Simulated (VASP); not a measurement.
A run of VASP 6.6.1:

The input POSCAR:

```
ReS
1.0
    2.9755249397      0.0000000000      0.0000000000
    0.0000000000      2.9755249397      0.0000000000
    0.0000000000      0.0000000000      2.9755249397
Re S
1 1
Direct
    0.0000000000      0.0000000000      0.0000000000
    0.5000000000      0.5000000000      0.5000000000
```

The input INCAR.step1:

```
ALGO = All
EDIFF = 1E-5
ENCUT = 580
GGA = PE
GGA_COMPAT = False
ISEARCH = 1
ISMEAR = 0
ISPIN = 2
KPAR = 4
LASPH = True
LCHARG = False
LMAXMIX = 4
LREAL = False
LWAVE = True
MAGMOM = 3.5 0
NBANDS = 18
NELM = 300
PREC = Accurate
SIGMA = 0.1
```

INCAR.step2

```
ALGO = All
EDIFF = 1E-6
ENCUT = 580
GGA_COMPAT = False
ISEARCH = 1
ISIF = 2
ISMEAR = 0
ISPIN = 2
ISTART = 1
KPAR = 4
LASPH = True
LCHARG = False
LMAXMIX = 4
LMIXTAU = True
LORBIT = 11
LREAL = False
LWAVE = False
MAGMOM = 3.5 0
METAGGA = R2SCAN
NBANDS = 18
NELM = 300
PREC = Accurate
SIGMA = 0.1
```

File KPOINTS:

```
k-points
0
Gamma
  14 14 14
```

Potentials or basis: VASP PAW PBE potentials, release 64 (Re, S).

The run is started by

```console
$ cat potpaw_PBE.64/Re/POTCAR potpaw_PBE.64/S/POTCAR > POTCAR
$ cp INCAR.step1 INCAR
$ mpirun -np 4 vasp_std > vasp.out
$ cp INCAR.step2 INCAR
$ mpirun -np 4 vasp_std > vasp.out
```

Hardware: 4 MPI ranks on Intel(R) Xeon(R) 6975P-C (Granite Rapids) (shared host).

Question: How long does it take, and how much memory?

Answer: It took 76 s on 4 MPI ranks on Intel(R) Xeon(R) 6975P-C (Granite Rapids), on a shared host, peak memory 0.33 GiB a rank. Counts: k points 120.
